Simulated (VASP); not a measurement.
# SiC in VASP: single point with revPBE+D3(BJ)

Aim: the single point of SiC with revPBE+D3(BJ).

Program: VASP 6.6.1. These are calculated values, not measurements. Logs are shortened: lines on timing, memory, paths and dates and some standing lists are left out, and cuts for length are marked.

**1. The cell of the first run**

The cell holds a sheet with vacuum, 2 atoms: a = 3.096 Å, b = 3.096 Å, c = 23.800 Å, α = 90.00°, β = 90.00°, γ = 120.00°.

**2. Single point, revPBE+D3(BJ)**

File INCAR:

```
SYSTEM = SiC
ALGO = Normal ; DIPOL = 0.5 0.5 0.294
EDIFF = 1E-6 ; ENCUT = 520
GGA = RE ; GGA_COMPAT = .FALSE.
IDIPOL = 3 ; ISIF = 2
ISMEAR = 0 ; IVDW = 12
LASPH = .TRUE. ; LCHARG = .TRUE.
LDIPOL = .TRUE. ; LELF = .TRUE.
LREAL = .FALSE. ; LVACPOTAV = .TRUE.
LVHAR = .TRUE. ; LWAVE = .FALSE.
NBANDS = 11 ; NELM = 120
NELMDL = -8 ; PREC = Accurate
SIGMA = 0.03
```

File KPOINTS:

```
k-points
0
G
  12 12 1
  0 0 0
```

File POSCAR:

```
SiC
1.0
    3.0962192289      0.0000000000      0.0000000000
   -1.5481096145      2.6814045079      0.0000000000
    0.0000000000      0.0000000000     23.8000000000
Si C
1 1
Direct
    0.3333333333      0.6666666667      0.2941176471
    0.6666666667      0.3333333333      0.2941176471
```

Potentials or basis: VASP PAW PBE potentials, release 64 (Si, C).

Started as:

```bash
cat potpaw_PBE.64/Si/POTCAR potpaw_PBE.64/C/POTCAR > POTCAR
mpirun -np 1 vasp_std > vasp.out
```

OUTCAR:

```text
SYSTEM = SiC
   EDIFF = 1E-6
   ENCUT = 520
   GGA = RE
   ISIF = 2
   ISMEAR = 0
   IVDW = 12
   LASPH = .TRUE.
   LREAL = .FALSE.
   NELM = 120
   NELMDL = -8
   PREC = Accurate
 IVDW          = 12

 ion  position               nearest neighbor table
   1  0.333  0.667  0.294-   2 1.79   2 1.79   2 1.79
   2  0.667  0.333  0.294-   1 1.79   1 1.79   1 1.79

  LATTYP: Found a hexagonal cell.
 ALAT       =     3.0962192289
 C/A-ratio  =     7.6867941966

  Lattice vectors:

 A1 = (   3.0962192289,   0.0000000000,   0.0000000000)
 A2 = (  -1.5481096145,   2.6814045079,   0.0000000000)
 A3 = (   0.0000000000,   0.0000000000,  23.8000000000)

Analysis of symmetry for initial positions (statically):
=====================================================================
 Subroutine PRICEL returns:
 Original cell was already a primitive cell.

 Routine SETGRP: Setting up the symmetry group for a
 hexagonal supercell.

 Subroutine GETGRP returns: Found 12 space group operations
 (whereof  6 operations were pure point group operations)
 out of a pool of 24 trial point group operations.

The static configuration has the point symmetry C_3v.
 The point group associated with its full space group is D_3h.

Analysis of symmetry for dynamics (positions and initial velocities):
=====================================================================
 Subroutine PRICEL returns:
 Original cell was already a primitive cell.

 Routine SETGRP: Setting up the symmetry group for a
 hexagonal supercell.

 Subroutine GETGRP returns: Found 12 space group operations
 (whereof  6 operations were pure point group operations)
 out of a pool of 24 trial point group operations.

The dynamic configuration has the point symmetry C_3v.
 The point group associated with its full space group is D_3h.

 Subroutine INISYM returns: Found 12 space group operations
 (whereof  6 operations are pure point group operations),
 and found     1 'primitive' translations

----------------------------------------------------------------------------------------

                                     Primitive cell

  volume of cell :     197.5927

  direct lattice vectors                    reciprocal lattice vectors
     3.096219229  0.000000000  0.000000000     0.322974546  0.186469441  0.000000000
    -1.548109614  2.681404508  0.000000000     0.000000000  0.372938882  0.000000000
     0.000000000  0.000000000 23.800000000     0.000000000  0.000000000  0.042016807

  length of vectors
     3.096219229  3.096219229 23.800000000     0.372938882  0.372938882  0.042016807

  position of ions in fractional coordinates (direct lattice)
     0.333333333  0.666666667  0.294117647
     0.666666667  0.333333333  0.294117647

  ion indices of the primitive-cell ions
   primitive index   ion index
                 1           1
                 2           2

----------------------------------------------------------------------------------------

 KPOINTS: k-points

Automatic generation of k-mesh.
 Grid dimensions read from file:
 generate k-points for:   12   12    1

 Generating k-lattice:

  Cartesian coordinates                     Fractional coordinates (reciprocal lattice)
     0.026914546  0.015539120  0.000000000     0.083333333  0.000000000  0.000000000
     0.000000000  0.031078240  0.000000000     0.000000000  0.083333333  0.000000000
     0.000000000  0.000000000  0.042016807     0.000000000  0.000000000  1.000000000

  Length of vectors
     0.031078240  0.031078240  0.042016807

  Shift w.r.t. Gamma in fractional coordinates (k-lattice)
     0.000000000  0.000000000  0.000000000

 Subroutine IBZKPT returns following result:
 ===========================================

 Found     19 irreducible k-points:

 Following reciprocal coordinates:
            Coordinates               Weight
  0.000000  0.000000  0.000000      1.000000
  0.083333  0.000000  0.000000      6.000000
  0.166667 -0.000000  0.000000      6.000000
  0.250000 -0.000000  0.000000      6.000000
  0.333333 -0.000000  0.000000      6.000000
  0.416667 -0.000000  0.000000      6.000000
[... 11 lines left out ...]
  0.333333  0.250000  0.000000     12.000000
  0.333333  0.333333  0.000000      2.000000
   k-points           NKPTS =     19   k-points in BZ     NKDIM =     19   number of bands    NBANDS=     11
   number of dos      NEDOS =    301   number of ions     NIONS =      2
   total plane-waves  NPLWV = 103680
   dimension x,y,z NGX =    24 NGY =   24 NGZ =  180
   dimension x,y,z NGXF=    48 NGYF=   48 NGZF=  360
   ions per type =               1   1
   NGX,Y,Z   is equivalent  to a cutoff of  12.89, 12.89, 12.57 a.u.
   NGXF,Y,Z  is equivalent  to a cutoff of  25.77, 25.77, 25.15 a.u.
 SYSTEM =  SiC
   PREC   = accura    normal or accurate (medium, high low for compatibility)
   ISTART =      0    job   : 0-new  1-cont  2-samecut
   ICHARG =      2    charge: 1-file 2-atom 10-const
   ISPIN  =      1    spin polarized calculation?
   LNONCOLLINEAR =      F non collinear calculations
   LSORBIT =      F    spin-orbit coupling
   LASPH  =      T    aspherical Exc in radial PAW
   ENCUT  =  520.0 eV  38.22 Ry    6.18 a.u.   5.76  5.76 44.25*2*pi/ulx,y,z
   NELM   =    120;   NELMIN=  2; NELMDL= -8     # of ELM steps
   EDIFF  = 0.1E-05   stopping-criterion for ELM
   LREAL  =      F    real-space projection
   EDIFFG = 0.1E-04   stopping-criterion for IOM
   NSW    =      0    number of steps for IOM
   IBRION =     -1    ionic relax: 0-MD 1-quasi-New 2-CG
   NFREE  =      0    steps in history (QN), initial steepest desc. (CG)
   ISIF   =      2    stress and relaxation
   ISYM   =      2    0-nonsym 1-usesym 2-fastsym
   POTIM  = 0.5000    time-step for ionic-motion
   TEBEG  =    0.0;   TEEND  =   0.0 temperature during run
   PSTRESS=    0.0 pullay stress
   NELECT =       8.0000    total number of electrons
   NUPDOWN=      -1.0000    fix difference up-down
   EMIN   =  10.00;   EMAX   =-10.00  energy-range for DOS
   EFERMI =   0.00;   METHOD = LEGACY
   ISMEAR =     0;   SIGMA  =   0.03  broadening in eV -4-tet -1-fermi 0-gaus
   EFERMI_NEDOS =   21; number of points for ismear=-14 and -15
   IALGO  =     38    algorithm
   IMIX   =      4    mixing-type and parameters
     AMIX     =   0.40;   BMIX     =  1.00
     AMIX_MAG =   1.60;   BMIX_MAG =  1.00
  volume/ion in A,a.u.               =      98.80       666.71
  Fermi-wavevector in a.u.,A,eV,Ry     =   0.562144  1.062299  4.299526  0.316006
  Thomas-Fermi vector in A             =   1.598740
   LORBIT       =      0    0 simple, 1 ext, 2 COOP (PROOUT), +10 PAW based schemes
   GGA     = RE    functional components
   LHFCALC =     F    Hartree Fock is set to
   AEXX    =    0.0000 exact exchange contribution
   IVDW    =    12    specifies the selected vdW correction
   LEPSILON=     F    determine dielectric tensor
   LRPA    =     F    only Hartree local field effects (RPA)
 non-spin polarized calculation
 Gauss-broadening in eV      SIGMA  =   0.03
  energy-cutoff  :      520.00
  volume of cell :      197.59
 maximum number of plane-waves:      5347
 NGX is ok and might be reduce to    24

 dipolmoment           0.000000      0.000000     -0.000001 electrons x Angstroem

 number of electron       8.0000000 magnetization

 dipolmoment           0.000000      0.000000      0.000004 electrons x Angstroem

 Free energy of the ion-electron system (eV)
  ---------------------------------------------------
  ext. energy  EPLUGINS =         0.00000000
  ---------------------------------------------------
  free energy    TOTEN  =       -13.55026448 eV

  energy without entropy =      -13.55026448  energy(sigma->0) =      -13.55026448

 E-fermi :  -3.3675     XC(G=0):  -1.8455

 val. band max:       -3.5592777803   @ k =   0.3333   0.3333   0.0000
 cond. band min:      -0.9905300142   @ k =   0.5000  -0.0000   0.0000
 fundamental gap:      2.5687477661
 Fermi energy:        -3.3674879413

 k-point     1 :       0.0000    0.0000    0.0000
  band No.  band energies     occupation
      1     -17.2581      2.00000
      2      -7.3058      2.00000
      3      -4.8828      2.00000
      4      -4.8828      2.00000
      5      -0.4684      0.00000
      6       1.0414      0.00000
      7       1.3689      0.00000
      8       1.9151      0.00000
      9       2.0079      0.00000
     10       3.0120      0.00000
     11       3.4345      0.00000

 k-point     2 :       0.0833    0.0000    0.0000
  band No.  band energies     occupation
      1     -17.1442      2.00000
      2      -7.1865      2.00000
      3      -5.3846      2.00000
      4      -5.0176      2.00000
      5      -0.2792      0.00000
      6       1.1748      0.00000
      7       1.5184      0.00000
      8       2.0801      0.00000
      9       2.1441      0.00000
     10       3.1532      0.00000
     11       3.5324      0.00000

 k-point     3 :       0.1667   -0.0000    0.0000
  band No.  band energies     occupation
      1     -16.8062      2.00000
      2      -6.8324      2.00000
      3      -6.5868      2.00000
      4      -5.3515      2.00000
      5       0.1597      0.00000
      6       1.5546      0.00000
      7       1.9379      0.00000
      8       2.3558      0.00000
      9       2.5307      0.00000
     10       3.0553      0.00000
     11       3.6386      0.00000
[... 197 lines left out ...]
 k-point    18 :       0.3333    0.2500    0.0000
  band No.  band energies     occupation
      1     -13.9719      2.00000
      2     -10.8053      2.00000
      3      -8.7080      2.00000
      4      -3.8247      2.00000
      5      -0.8086      0.00000
      6       3.2087      0.00000
      7       3.8213      0.00000
      8       4.8509      0.00000
      9       6.4315      0.00000
     10       6.5393      0.00000
     11       6.8614      0.00000

 k-point    19 :       0.3333    0.3333    0.0000
  band No.  band energies     occupation
      1     -13.7454      2.00000
      2     -10.7952      2.00000
      3      -9.1908      2.00000
      4      -3.5593      2.00000
      5      -0.9869      0.00000
      6       3.4181      0.00000
      7       3.7011      0.00000
      8       5.3119      0.00000
      9       6.9623      0.00000
     10       7.7835      0.00000
     11       7.9156      0.00000

------------------------ aborting loop because EDIFF is reached ----------------------------------------

 Edisp (eV)   -0.51914

 E8    (eV) :    -0.3508

  FORCE on cell =-STRESS in cart. coord.  units (eV):
  Direction    XX          YY          ZZ          XY          YZ          ZX
  --------------------------------------------------------------------------------------
  -------------------------------------------------------------------------------------
  Total      -0.06757    -0.06757    -0.00700     0.00000     0.00000     0.00000
  in kB      -0.54792    -0.54792    -0.05675     0.00000     0.00000     0.00000
  external pressure =       -0.38 kB  Pullay stress =        0.00 kB

 VOLUME and BASIS-vectors are now :
 -----------------------------------------------------------------------------
  energy-cutoff  :      520.00
  volume of cell :      197.59
      direct lattice vectors                 reciprocal lattice vectors
     3.096219229  0.000000000  0.000000000     0.322974546  0.186469441  0.000000000
    -1.548109614  2.681404508  0.000000000     0.000000000  0.372938882  0.000000000
     0.000000000  0.000000000 23.800000000     0.000000000  0.000000000  0.042016807

 POSITION                                       TOTAL-FORCE (eV/Angst)
 -----------------------------------------------------------------------------------
     -0.00000      1.78760      7.00000         0.000000     -0.000000      0.000000
      1.54811      0.89380      7.00000        -0.000000      0.000000     -0.000000
 -----------------------------------------------------------------------------------
    total drift:                                0.000000     -0.000000      0.000037

  FREE ENERGIE OF THE ION-ELECTRON SYSTEM (eV)
  ---------------------------------------------------
  free  energy   TOTEN  =       -14.0694071543 eV

  energy  without entropy=      -14.0694071543  energy(sigma->0) =      -14.06940715

 vacuum level on the upper side and lower side of the slab         1.383         1.383
```

Wall time 62 s (1 thread of Intel Xeon Platinum 8375C at 2.90GHz (Ice Lake), shared host); peak memory 0.31 GiB.

Results:

```
Free energy                : -14.0694 eV
Band gap on the k mesh     : 2.57 eV
Dispersion energy per atom : -0.260 eV
```

Caveat: the PAW data sets were made with another functional, which shifts forces and pressure a little.
